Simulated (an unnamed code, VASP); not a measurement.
CdO in VASP and in the unnamed code

Contents of INCAR:

```
PREC = Accurate
ENCUT = 700
EDIFF = 1E-6
ISMEAR = 0
SIGMA = 0.1
LREAL = F
LASPH = T
NELM = 120
ALGO = Normal
ISIF = 2
LWAVE = F
LCHARG = F
NBANDS = 20
GGA_COMPAT = F
```

Contents of KPOINTS:

```
Automatic mesh
0
Gamma
  6 6 6
```

Contents of POSCAR:

```
CdO
1.0
    0.0000000000      2.3609927700      2.3609927700
    2.3609927700      0.0000000000      2.3609927700
    2.3609927700      2.3609927700      0.0000000000
Cd O
1 1
Direct
    0.0000000000      0.0000000000      0.0000000000
    0.5000000000      0.5000000000      0.5000000000
```

Input for the unnamed code:

```yaml
crystal:
  lattice:
    - [0.0, 2.36099277, 2.36099277]
    - [2.36099277, 0.0, 2.36099277]
    - [2.36099277, 2.36099277, 0.0]
  atoms:
    - { symbol: Cd, position: [0.0, 0.0, 0.0] }
    - { symbol: O, position: [0.5, 0.5, 0.5] }
basis:
  ecutwfc: 420
kpoints:
  mp_grid: { grid: [6, 6, 6] }
hamiltonian:
  xc: lda
scf:
  occupations: { method: gaussian, width: 0.1 }
output:
  forces: true
  stress: true
  eigenvalues: true
```

Alike in both runs: task single point; functional LDA; k mesh 6 × 6 × 6; occupations gaussian, width 0.1 eV; no spin polarisation.

|  | VASP | unnamed code |
| --- | --- | --- |
| version | VASP 6.6.1 | unnamed code |
| potentials or method | VASP PAW LDA potentials, release 64 (Cd_sv_GW, O) | scalar-relativistic, plane waves, PAW |
| plane-wave cutoff (eV) | 700 | 420 |
| valence electrons in the cell | 26 | 26 |

The unnamed code gave:

```
gap on the k mesh at the Fermi level (eV) : none
pressure (GPa)                            : -8.0
```

Which values does VASP return?

gap on the k mesh at the Fermi level (eV): none; pressure (GPa): -7.8.

LDA's correlation is that of Perdew and Zunger in VASP and of Perdew and Wang (1992) in the unnamed code. A gap of «none» marks a metal or a gap that the smearing closes.

The k mesh is coarse, so the values compare programs but aren't converged.

Run times:

|  | VASP | unnamed code |
| --- | --- | --- |
| wall time | not given | 0.73 s |
| run on | 1 core | 4 threads |
| processor | Intel Xeon Platinum 8375C (Ice Lake) | Intel Xeon at 2.7 GHz |
| launch command | `mpirun -np 1 vasp_std > vasp.out` | `dft run input.yaml --threads 4 --pin off --max-ram 8192MiB --backend cpu --events-out ev --progress --plain --runs-dir out` |

Each run was timed once on a shared host, so it is rough. A run may also have computed things that aren't shown. The unnamed code was a development build. These times show the scale of the cost.
